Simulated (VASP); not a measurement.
# BeGeSb2 (P-4m2) in VASP: notebook

The runs below take BeGeSb2 through single point, with r2SCAN, HSE06.

All numbers are computed with VASP 6.6.1; they aren't measurements. Logs are shortened: lines on timing, memory, paths and dates and some standing lists are left out, and cuts for length are marked.

## Step 1: The cell of the first run

The structure is tetragonal, space group P-4m2 (No. 115). The conventional cell has a = 4.175 Å, b = 4.175 Å, c = 5.835 Å, α = 90.00°, β = 90.00°, γ = 90.00°. Be (site symmetry -4m2) has 4 Sb at 2.45 Å within 3.2 Å. Within 3.2 Å of Sb (site symmetry 2mm) lie 2 Be at 2.45 Å and 2 Ge at 2.65 Å. Ge (site symmetry -4m2) has 4 Sb at 2.65 Å within 3.5 Å.

## Step 2: Single point, r2SCAN

POSCAR

```
BeGeSb2
1.0
    4.1745184527      0.0000000000      0.0000000000
    0.0000000000      4.1745184527      0.0000000000
    0.0000000000      0.0000000000      5.8346868276
Be Sb Ge
1 2 1
Direct
    0.0000000000      0.0000000000      0.0000000000
    0.0000000000      0.5000000000      0.2194401828
    0.5000000000      0.0000000000      0.7805598172
    0.5000000000      0.5000000000      0.5000000000
```

INCAR.step1

```
PREC = Accurate
ENCUT = 520
ISMEAR = 1
SIGMA = 0.05
LREAL = F
LASPH = T
NELM = 100
NBANDS = 21
GGA = PE
ALGO = Normal
EDIFF = 1E-4
LWAVE = T
LCHARG = F
```

INCAR.step2

```
PREC = Accurate
ENCUT = 520
EDIFF = 1E-6
ISMEAR = 1
SIGMA = 0.05
LREAL = F
LASPH = T
NELM = 100
ALGO = Normal
ISIF = 2
LWAVE = F
LCHARG = T
METAGGA = R2SCAN
LMIXTAU = T
LELF = T
LVHAR = T
NBANDS = 21
ISTART = 1
```

KPOINTS

```
Automatic mesh
0
Gamma
  4 4 4
```

Potentials or basis: VASP PAW PBE potentials, release 64 (Be, Sb, Ge_d).

Command:

```bash
cat potpaw_PBE.64/Be/POTCAR potpaw_PBE.64/Sb/POTCAR potpaw_PBE.64/Ge_d/POTCAR > POTCAR
cp INCAR.step1 INCAR
mpirun -np 1 vasp_std > vasp.out
cp INCAR.step2 INCAR
mpirun -np 1 vasp_std > vasp.out
```

OUTCAR:

```text
PREC = Accurate
   ENCUT = 520
   EDIFF = 1E-6
   ISMEAR = 1
   LREAL = F
   LASPH = T
   NELM = 100
   ISIF = 2
   METAGGA = R2SCAN
   ISTART = 1

 ion  position               nearest neighbor table
   1  0.000  0.000  0.000-   2 2.45   3 2.45   2 2.45   3 2.45
   2  0.000  0.500  0.219-   1 2.45   1 2.45   4 2.65   4 2.65
   3  0.500  0.000  0.781-   1 2.45   1 2.45   4 2.65   4 2.65
   4  0.500  0.500  0.500-   2 2.65   3 2.65   3 2.65   2 2.65

  LATTYP: Found a simple tetragonal cell.
 ALAT       =     4.1745184527
 C/A-ratio  =     1.3976909897

  Lattice vectors:

 A1 = (   4.1745184527,   0.0000000000,   0.0000000000)
 A2 = (   0.0000000000,   4.1745184527,   0.0000000000)
 A3 = (   0.0000000000,   0.0000000000,   5.8346868276)

Analysis of symmetry for initial positions (statically):
=====================================================================
 Subroutine PRICEL returns:
 Original cell was already a primitive cell.

 Routine SETGRP: Setting up the symmetry group for a
 simple tetragonal supercell.

 Subroutine GETGRP returns: Found  8 space group operations
 (whereof  8 operations were pure point group operations)
 out of a pool of 16 trial point group operations.

The static configuration has the point symmetry D_2d.

Analysis of symmetry for dynamics (positions and initial velocities):
=====================================================================
 Subroutine PRICEL returns:
 Original cell was already a primitive cell.

 Routine SETGRP: Setting up the symmetry group for a
 simple tetragonal supercell.

 Subroutine GETGRP returns: Found  8 space group operations
 (whereof  8 operations were pure point group operations)
 out of a pool of 16 trial point group operations.

The dynamic configuration has the point symmetry D_2d.

 Subroutine INISYM returns: Found  8 space group operations
 (whereof  8 operations are pure point group operations),
 and found     1 'primitive' translations

----------------------------------------------------------------------------------------

                                     Primitive cell

  volume of cell :     101.6788

  direct lattice vectors                    reciprocal lattice vectors
     4.174518453  0.000000000  0.000000000     0.239548588  0.000000000  0.000000000
     0.000000000  4.174518453  0.000000000     0.000000000  0.239548588  0.000000000
     0.000000000  0.000000000  5.834686828     0.000000000  0.000000000  0.171388804

  length of vectors
     4.174518453  4.174518453  5.834686828     0.239548588  0.239548588  0.171388804

  position of ions in fractional coordinates (direct lattice)
     0.000000000  0.000000000  0.000000000
     0.000000000  0.500000000  0.219440183
     0.500000000  0.000000000  0.780559817
     0.500000000  0.500000000  0.500000000

  ion indices of the primitive-cell ions
   primitive index   ion index
                 1           1
                 2           2
                 3           3
                 4           4

----------------------------------------------------------------------------------------

 KPOINTS: Automatic mesh

Automatic generation of k-mesh.
 Grid dimensions read from file:
 generate k-points for:    4    4    4

 Generating k-lattice:

  Cartesian coordinates                     Fractional coordinates (reciprocal lattice)
     0.059887147  0.000000000  0.000000000     0.250000000  0.000000000  0.000000000
     0.000000000  0.059887147  0.000000000     0.000000000  0.250000000  0.000000000
     0.000000000  0.000000000  0.042847201     0.000000000  0.000000000  0.250000000

  Length of vectors
     0.059887147  0.059887147  0.042847201

  Shift w.r.t. Gamma in fractional coordinates (k-lattice)
     0.000000000  0.000000000  0.000000000

 Subroutine IBZKPT returns following result:
 ===========================================

 Found     18 irreducible k-points:

 Following reciprocal coordinates:
            Coordinates               Weight
  0.000000  0.000000  0.000000      1.000000
  0.250000  0.000000  0.000000      4.000000
  0.500000  0.000000  0.000000      2.000000
  0.250000  0.250000  0.000000      4.000000
  0.500000  0.250000  0.000000      4.000000
  0.500000  0.500000  0.000000      1.000000
[... 10 lines left out ...]
  0.500000  0.250000  0.500000      4.000000
  0.500000  0.500000  0.500000      1.000000
   k-points           NKPTS =     18   k-points in BZ     NKDIM =     18   number of bands    NBANDS=     21
   number of dos      NEDOS =    301   number of ions     NIONS =      4
   total plane-waves  NPLWV =  49152
   dimension x,y,z NGX =    32 NGY =   32 NGZ =   48
   dimension x,y,z NGXF=    64 NGYF=   64 NGZF=   96
   ions per type =               1   2   1
   NGX,Y,Z   is equivalent  to a cutoff of  12.74, 12.74, 13.68 a.u.
   NGXF,Y,Z  is equivalent  to a cutoff of  25.49, 25.49, 27.35 a.u.
 SYSTEM =  unknown system
   PREC   = accura    normal or accurate (medium, high low for compatibility)
   ISTART =      1    job   : 0-new  1-cont  2-samecut
   ICHARG =      0    charge: 1-file 2-atom 10-const
   ISPIN  =      1    spin polarized calculation?
   LNONCOLLINEAR =      F non collinear calculations
   LSORBIT =      F    spin-orbit coupling
   LASPH  =      T    aspherical Exc in radial PAW
   ENCUT  =  520.0 eV  38.22 Ry    6.18 a.u.   7.76  7.76 10.85*2*pi/ulx,y,z
   NELM   =    100;   NELMIN=  2; NELMDL=  0     # of ELM steps
   EDIFF  = 0.1E-05   stopping-criterion for ELM
   LREAL  =      F    real-space projection
   EDIFFG = 0.1E-04   stopping-criterion for IOM
   NSW    =      0    number of steps for IOM
   IBRION =     -1    ionic relax: 0-MD 1-quasi-New 2-CG
   NFREE  =      0    steps in history (QN), initial steepest desc. (CG)
   ISIF   =      2    stress and relaxation
   ISYM   =      2    0-nonsym 1-usesym 2-fastsym
   POTIM  = 0.5000    time-step for ionic-motion
   TEBEG  =    0.0;   TEEND  =   0.0 temperature during run
   PSTRESS=    0.0 pullay stress
   NELECT =      26.0000    total number of electrons
   NUPDOWN=      -1.0000    fix difference up-down
   EMIN   =  10.00;   EMAX   =-10.00  energy-range for DOS
   EFERMI =   0.00;   METHOD = LEGACY
   ISMEAR =     1;   SIGMA  =   0.05  broadening in eV -4-tet -1-fermi 0-gaus
   EFERMI_NEDOS =   21; number of points for ismear=-14 and -15
   IALGO  =     38    algorithm
   IMIX   =      4    mixing-type and parameters
     AMIX     =   0.40;   BMIX     =  1.00
     AMIX_MAG =   1.60;   BMIX_MAG =  1.00
  volume/ion in A,a.u.               =      25.42       171.54
  Fermi-wavevector in a.u.,A,eV,Ry     =   1.039096  1.963607 14.690501  1.079721
  Thomas-Fermi vector in A             =   2.173611
   LORBIT       =      0    0 simple, 1 ext, 2 COOP (PROOUT), +10 PAW based schemes
   METAGGA = R2SCAN    functional components
   LHFCALC =     F    Hartree Fock is set to
   AEXX    =    0.0000 exact exchange contribution
   IVDW    =     0    specifies the selected vdW correction
   LEPSILON=     F    determine dielectric tensor
   LRPA    =     F    only Hartree local field effects (RPA)
 non-spin polarized calculation
 Methfessel and Paxton  Order N= 1 SIGMA  =   0.05
  energy-cutoff  :      520.00
  volume of cell :      101.68
 maximum number of plane-waves:      2757
 NGX is ok and might be reduce to    32

 number of electron      26.0000025 magnetization

 Free energy of the ion-electron system (eV)
  ---------------------------------------------------
  ext. energy  EPLUGINS =         0.00000000
  ---------------------------------------------------
  free energy    TOTEN  =       -69.47068872 eV

  energy without entropy =      -69.47027715  energy(sigma->0) =      -69.47055153

 E-fermi :   5.0429     XC(G=0):  -9.6886

 val. band max:        4.9238843866   @ k =   0.0000   0.0000   0.0000
 cond. band min:       5.0431528948   @ k =   0.5000   0.0000   0.5000
 fundamental gap:      0.1192685082
 Fermi energy:         5.0429464734

 k-point     1 :       0.0000    0.0000    0.0000
  band No.  band energies     occupation
      1     -20.3432      2.00000
      2     -20.3432      2.00000
      3     -20.3389      2.00000
      4     -20.3287      2.00000
      5     -20.3147      2.00000
      6      -7.3353      2.00000
[... 13 lines left out ...]
     20      12.1659      0.00000
     21      14.6563      0.00000

 k-point     2 :       0.2500    0.0000    0.0000
  band No.  band energies     occupation
      1     -20.3453      2.00000
      2     -20.3431      2.00000
      3     -20.3365      2.00000
      4     -20.3282      2.00000
      5     -20.3152      2.00000
      6      -6.8979      2.00000
[... 13 lines left out ...]
     20      12.6647      0.00000
     21      12.8982      0.00000

 k-point     3 :       0.5000    0.0000    0.0000
  band No.  band energies     occupation
      1     -20.3470      2.00000
      2     -20.3430      2.00000
      3     -20.3347      2.00000
      4     -20.3274      2.00000
      5     -20.3158      2.00000
      6      -6.1134      2.00000
[... 13 lines left out ...]
     20      11.2050      0.00000
     21      12.2676      0.00000

 k-point     4 :       0.2500    0.2500    0.0000
  band No.  band energies     occupation
      1     -20.3453      2.00000
      2     -20.3450      2.00000
      3     -20.3339      2.00000
      4     -20.3279      2.00000
      5     -20.3158      2.00000
      6      -6.4468      2.00000
[... 13 lines left out ...]
     20      11.2557      0.00000
     21      11.5669      0.00000

 k-point     5 :       0.5000    0.2500    0.0000
  band No.  band energies     occupation
      1     -20.3469      2.00000
      2     -20.3450      2.00000
      3     -20.3319      2.00000
      4     -20.3274      2.00000
      5     -20.3163      2.00000
      6      -5.6007      2.00000
[... 13 lines left out ...]
     20      12.7238      0.00000
     21      13.7786      0.00000

 k-point     6 :       0.5000    0.5000    0.0000
  band No.  band energies     occupation
      1     -20.3468      2.00000
      2     -20.3468      2.00000
      3     -20.3294      2.00000
      4     -20.3272      2.00000
      5     -20.3169      2.00000
      6      -4.2604      2.00000
[... 13 lines left out ...]
     20      14.6828      0.00000
     21      15.4087      0.00000

 k-point     7 :       0.0000    0.0000    0.2500
  band No.  band energies     occupation
      1     -20.3432      2.00000
      2     -20.3432      2.00000
      3     -20.3389      2.00000
      4     -20.3286      2.00000
      5     -20.3147      2.00000
      6      -7.1295      2.00000
[... 13 lines left out ...]
     20      12.5394      0.00000
     21      13.2245      0.00000
[... 147 lines left out ...]
      1     -20.3454      2.00000
      2     -20.3431      2.00000
      3     -20.3365      2.00000
      4     -20.3281      2.00000
      5     -20.3152      2.00000
      6      -6.4093      2.00000
[... 13 lines left out ...]
     20      11.0872      0.00000
     21      11.2483      0.00000

 k-point    15 :       0.5000    0.0000    0.5000
  band No.  band energies     occupation
      1     -20.3471      2.00000
      2     -20.3430      2.00000
      3     -20.3347      2.00000
      4     -20.3273      2.00000
      5     -20.3158      2.00000
      6      -5.9202      2.00000
[... 13 lines left out ...]
     20      12.0034      0.00000
     21      12.7970      0.00000

 k-point    16 :       0.2500    0.2500    0.5000
  band No.  band energies     occupation
      1     -20.3454      2.00000
      2     -20.3450      2.00000
      3     -20.3339      2.00000
      4     -20.3278      2.00000
      5     -20.3158      2.00000
      6      -5.9973      2.00000
[... 13 lines left out ...]
     20      11.1691      0.00000
     21      11.6673      0.00000

 k-point    17 :       0.5000    0.2500    0.5000
  band No.  band energies     occupation
      1     -20.3470      2.00000
      2     -20.3451      2.00000
      3     -20.3319      2.00000
      4     -20.3273      2.00000
      5     -20.3163      2.00000
      6      -5.4183      2.00000
[... 13 lines left out ...]
     20      12.3378      0.00000
     21      12.8989      0.00000

 k-point    18 :       0.5000    0.5000    0.5000
  band No.  band energies     occupation
      1     -20.3468      2.00000
      2     -20.3468      2.00000
      3     -20.3295      2.00000
      4     -20.3271      2.00000
      5     -20.3169      2.00000
      6      -4.1987      2.00000
[... 13 lines left out ...]
     20      10.8909      0.00000
     21      12.0145      0.00000

------------------------ aborting loop because EDIFF is reached ----------------------------------------

  FORCE on cell =-STRESS in cart. coord.  units (eV):
  Direction    XX          YY          ZZ          XY          YZ          ZX
  --------------------------------------------------------------------------------------
  -------------------------------------------------------------------------------------
  Total        0.2901225      0.2901225     -0.0833719      0.0000000      0.0000000      0.0000000
  in kB        4.5715315      4.5715315     -1.3137118      0.0000000      0.0000000      0.0000000
  external PRESSURE =       2.6097837 kB  Pullay stress =       0.0000000 kB

 VOLUME and BASIS-vectors are now :
 -----------------------------------------------------------------------------
  energy-cutoff  :      520.00
  volume of cell :      101.68
      direct lattice vectors                 reciprocal lattice vectors
     4.174518453  0.000000000  0.000000000     0.239548588  0.000000000  0.000000000
     0.000000000  4.174518453  0.000000000     0.000000000  0.239548588  0.000000000
     0.000000000  0.000000000  5.834686828     0.000000000  0.000000000  0.171388804

 POSITION                                       TOTAL-FORCE (eV/Angst)
 -----------------------------------------------------------------------------------
      0.00000      0.00000      0.00000        -0.000000      0.000000      0.000000
      0.00000      2.08726      1.28036         0.000000      0.000000     -0.051745
      2.08726      0.00000      4.55432         0.000000      0.000000      0.051745
      2.08726      2.08726      2.91734         0.000000     -0.000000      0.000000
 -----------------------------------------------------------------------------------
    total drift:                                0.000000      0.000000     -0.000000

  FREE ENERGIE OF THE ION-ELECTRON SYSTEM (eV)
  ---------------------------------------------------
  free  energy   TOTEN  =       -69.4706887211 eV

  energy  without entropy=      -69.4702771477  energy(sigma->0) =      -69.47055153
```

Wall time 2 min (1 thread of Intel Xeon 8259CL, shared host); peak memory 0.24 GiB.

Results:

```yaml
Free_energy: -69.4707 eV
Pressure: 0.3 GPa
Largest_force: 0.052 eV/Å
Band_gap_on_the_k_mesh: zero (bands 13 and 14 overlap by 0.39 eV)
```

Forces on the atoms (eV/Å):
```
Be   0.000  0.000  0.000
Sb   0.000  0.000 -0.052
Sb   0.000  0.000  0.052
Ge   0.000  0.000  0.000
```

Caveat: the k points lie up to 0.38 Å⁻¹ apart; semilocal functionals underestimate gaps, and a narrow one can read as zero; the PAW data sets were made with another functional, which shifts forces and pressure a little; spin-orbit coupling is left out, which moves the levels of the heavy elements.

## Step 3: Single point, r2SCAN

POSCAR is that of step 2.

INCAR.step1

```
SYSTEM = BeGeSb2
ALGO = Normal ; EDIFF = 1E-4
ENCUT = 520 ; GGA = PE
ISMEAR = 1 ; LASPH = .True.
LCHARG = .False. ; LREAL = .False.
LWAVE = .True. ; NBANDS = 21
NELM = 60 ; PREC = Accurate
SIGMA = 0.001
```

INCAR.step2

```
SYSTEM = BeGeSb2
ALGO = Normal ; EDIFF = 1E-6
ENCUT = 520 ; ISIF = 2
ISMEAR = 1 ; ISTART = 1
LASPH = .True. ; LCHARG = .False.
LMIXTAU = .True. ; LREAL = .False.
LWAVE = .False. ; METAGGA = R2SCAN
NBANDS = 21 ; NELM = 60
PREC = Accurate ; SIGMA = 0.001
```

KPOINTS

```
k-points
0
Gamma
  4 4 4
  0 0 0
```

Potentials or basis: VASP PAW PBE potentials, release 64 (Be, Sb, Ge_d).

Command:

```bash
cat potpaw_PBE.64/Be/POTCAR potpaw_PBE.64/Sb/POTCAR potpaw_PBE.64/Ge_d/POTCAR > POTCAR
cp INCAR.step1 INCAR
mpirun -np 1 vasp_std > vasp.out
cp INCAR.step2 INCAR
mpirun -np 1 vasp_std > vasp.out
```

It took 1.7 min on 1 thread of Intel Xeon 8259CL, shared host; peak memory 0.24 GiB.

The run converged. Its results:

```
Free energy            : -69.4703 eV
Pressure               : 0.3 GPa
Largest force          : 0.052 eV/Å
Band gap on the k mesh : zero (bands 13 and 14 overlap by 0.39 eV)
```

Forces on the atoms (eV/Å):
```
Be   0.000  0.000  0.000
Sb   0.000  0.000 -0.052
Sb   0.000  0.000  0.052
Ge   0.000  0.000  0.000
```

Stress tensor (GPa, compression positive):
```
 0.46  0.00  0.00
 0.00  0.46  0.00
 0.00  0.00 -0.13
```

Levels at points of the mesh, in eV from the Fermi level:
| k point | band 9 | band 10 | band 11 | band 12 | band 13 | band 14 | band 15 | band 16 | band 17 | band 18 |
| --- | --- | --- | --- | --- | --- | --- | --- | --- | --- | --- |
| (0.00, 0.00, 0.00) | -2.88 | -2.88 | -0.12 | 0.25 | 0.25 | 0.38 | 1.87 | 2.77 | 2.77 | 3.02 |
| (0.50, 0.00, 0.00) | -4.04 | -3.90 | -3.08 | -1.69 | -0.91 | 1.93 | 3.64 | 4.13 | 4.45 | 5.37 |
| (0.50, 0.50, 0.00) | -4.93 | -3.39 | -2.80 | -2.80 | -1.92 | -0.15 | 1.47 | 1.47 | 3.05 | 8.73 |
| (0.00, 0.00, 0.50) | -2.82 | -2.04 | -2.04 | -1.58 | -1.58 | 1.35 | 1.47 | 3.79 | 4.17 | 5.26 |
| (0.50, 0.00, 0.50) | -5.48 | -1.58 | -1.52 | -0.83 | -0.68 | 0.00 | 2.97 | 3.24 | 3.99 | 4.19 |
| (0.50, 0.50, 0.50) | -4.60 | -4.41 | -3.47 | -3.47 | -2.80 | 3.41 | 4.24 | 4.37 | 4.37 | 5.73 |

Caveat: the k points lie up to 0.38 Å⁻¹ apart; semilocal functionals underestimate gaps, and a narrow one can read as zero; the PAW data sets were made with another functional, which shifts forces and pressure a little; spin-orbit coupling is left out, which moves the levels of the heavy elements.

[end of part 1 of 2]

The gap in the log of VASP goes by the Fermi energy; the results here count the filled bands.